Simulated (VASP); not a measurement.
Write the native input for VASP 6.6.1 that does the following.

```
Task                   : relaxation of cell and atoms
Functional             : LDA
Potentials or basis    : VASP PAW LDA potentials, release 64 (Zn)
Cutoff                 : 500 eV
k mesh                 : 10 × 10 × 5
Occupations            : fermi-dirac, width 0.05 eV
Spin                   : no spin polarisation
Dipole correction      : no
Further INCAR settings : ALGO = Normal; EDIFF = 1e-07; IBRION = 2; EDIFFG = -0.02; NSW = 80; ISIF = 3
```

The structure of Zn lies in POSCAR:

```
Zn
1.0
    2.6700000000      0.0000000000      0.0000000000
   -1.3350000000      2.3122880000      0.0000000000
    0.0000000000      0.0000000000      4.9660000000
Zn
2
Direct
    0.3333333333      0.6666666667      0.2500000000
    0.6666666667      0.3333333333      0.7500000000
```

One way to write it, as run:

INCAR

```
ALGO = Normal
EDIFF = 1E-7
EDIFFG = -0.02
ENCUT = 500
GGA = CA
GGA_COMPAT = F
IBRION = 2
ISIF = 3
ISMEAR = -1
LASPH = T
LCHARG = F
LREAL = F
LWAVE = F
NELM = 120
NELMIN = 4
NSW = 80
PREC = Accurate
SIGMA = 0.05
```

KPOINTS

```
k-points
0
Gamma
  10 10 5
```

Potentials or basis: VASP PAW LDA potentials, release 64 (Zn).

Command:

```bash
$ cat potpaw_LDA.64/Zn/POTCAR > POTCAR
$ mpirun -np 1 vasp_std > vasp.out
```

Results of the run:

```json
{"Relaxed volume": "13.72 Å³/atom", "Relaxed cell": "a = 2.572 Å, b = 2.572 Å, c = 4.788 Å, α = 90.00°, β = 90.00°, γ = 120.00°", "Space group after relaxing (to 0.1 Å)": "P6_3/mmc (No. 194)", "Energy gained by relaxing": "50.6 meV/atom", "Ionic steps": "6", "Pressure after relaxing": "-0.2 GPa", "Band gap on the k mesh": "zero (bands 12 and 13 overlap by 4.16 eV)"}
```

Run time: 78 s on 1 thread of Intel(R) Xeon(R) Processor (Emerald Rapids), with other jobs on the host, peak memory 0.14 GiB.
